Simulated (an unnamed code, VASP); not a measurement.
## RuRh2: VASP beside the unnamed code

```xyz
6
Lattice="3.8559 0.0000 0.0000 0.0000 3.8559 0.0000 0.0000 0.0000 5.5510" Properties=species:S:1:pos:R:3 pbc="T T T"
Ru    0.0000    0.0000    0.0000
Ru    1.9279    1.9279    2.7755
Rh    0.0000    1.9279    1.1269
Rh    0.0000    1.9279    3.9023
Rh    1.9279    0.0000    1.6486
Rh    1.9279    0.0000    4.4241
```

Alike in both runs: task relaxation of cell and atoms; functional PBE; k mesh 4 × 4 × 4; occupations gaussian, width 0.1 eV; no spin polarisation.

```csv
,VASP,unnamed code
version,VASP 6.6.1,unnamed code
potentials or method,"VASP PAW PBE potentials, release 64 (Ru_pv, Rh_pv), cutoff 600 eV","scalar-relativistic, plane waves, PAW"
valence electrons in the cell,88,100
```

|  | VASP | unnamed code | unnamed code less VASP |
| --- | --- | --- | --- |
| gap on the k mesh at the Fermi level, each at its own relaxed structure (eV) | none | none | - |
| relaxed volume (Å³/atom) | 16.68 | 16.60 | -0.087 |
| relaxed cell length with the largest relative difference (Å) | 5.662 | 6.743 | +1.0816 |

A gap of «none» marks a metal or a gap that the smearing closes. One of these differences is far larger than is usual between the two programs; its cause wasn't traced. VASP's potentials hold 88 valence electrons a cell and the unnamed code's 100, so a difference there can come from the potentials and not from the codes.

The k mesh is coarse, so the values compare programs but aren't converged. Noted on VASP's run: the volume moved by over 15 %.

How long it took:

- unnamed code: 88 s of wall time on 1 thread of an Intel Xeon Platinum 8259CL (Skylake/Cascade Lake), started by `dft run input.yaml --threads 1 --pin off --max-ram 2560MiB --backend cpu --events-out ev --progress --plain --runs-dir out`.

Each time is that of a single run on a shared host, so it is rough. The unnamed code's time covers its whole relaxation, of 12 steps. The unnamed code was a development build. These times show the scale of the cost.
